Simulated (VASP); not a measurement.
Set up this calculation in VASP 6.6.1, as the native input.

| Property | Result |
| --- | --- |
| Task | single point |
| Functional | PBE |
| Potentials or basis | VASP PAW PBE potentials, release 64 (Ti_sv, O) |
| Cutoff | 520 eV |
| k mesh | 9 × 6 × 4 |
| Occupations | gaussian, width 0.013 eV |
| Spin | no spin polarisation |
| Dipole correction | no |
| Further INCAR settings | ALGO = Normal; EDIFF = 1e-07; NBANDS = 46 |

The structure of TiO2 lies in POSCAR:

```
TiO2
1.0
    2.9682645463      0.0000000000      0.0000000000
    0.0002080834      4.7076067549      0.0000000000
    1.4835696211      0.2423534620      7.0834647979
Ti O
3 6
Direct
    0.0033718700      0.0003888100      0.0007031900
    0.3446402100      0.4802596500      0.3169598700
    0.6617081400      0.5204743600      0.6844963600
    0.4400381600      0.1854376900      0.1285388000
    0.7779263400      0.2977287500      0.4518780700
    0.1012362400      0.3089534200      0.8062432200
    0.9064972100      0.6918369900      0.1951715700
    0.2294071500      0.7030072800      0.5495147300
    0.5680256700      0.8153000600      0.8728271800
```

One way to write it, as run:

INCAR

```
SYSTEM = TiO2
PREC = Accurate ; ENCUT = 520
EDIFF = 1E-7 ; ISMEAR = 0
SIGMA = 0.013000000000000001 ; LREAL = .FALSE.
LASPH = .TRUE. ; NELM = 100
ALGO = Normal ; ISIF = 2
LWAVE = .FALSE. ; LCHARG = .TRUE.
GGA = PE ; LELF = .TRUE.
LVHAR = .TRUE. ; NBANDS = 46
```

KPOINTS

```
Automatic mesh
0
G
  9 6 4
  0 0 0
```

Potentials or basis: VASP PAW PBE potentials, release 64 (Ti_sv, O).

Command:

```bash
$ cat potpaw_PBE.64/Ti_sv/POTCAR potpaw_PBE.64/O/POTCAR > POTCAR
$ mpirun -np 1 vasp_std > vasp.out
```

Results of the run:

```json
{
  "Pressure": "4.4 GPa",
  "Largest force": "0.183 eV/Å",
  "Band gap on the k mesh": "2.24 eV (least direct gap 2.30 eV)"
}
```

Caveat: the cell stands under pressure.

It took 6.6 min on 1 thread of AMD EPYC 9R45 96-Core Processor (Zen 5), with other jobs on the host, peak memory 0.43 GiB.
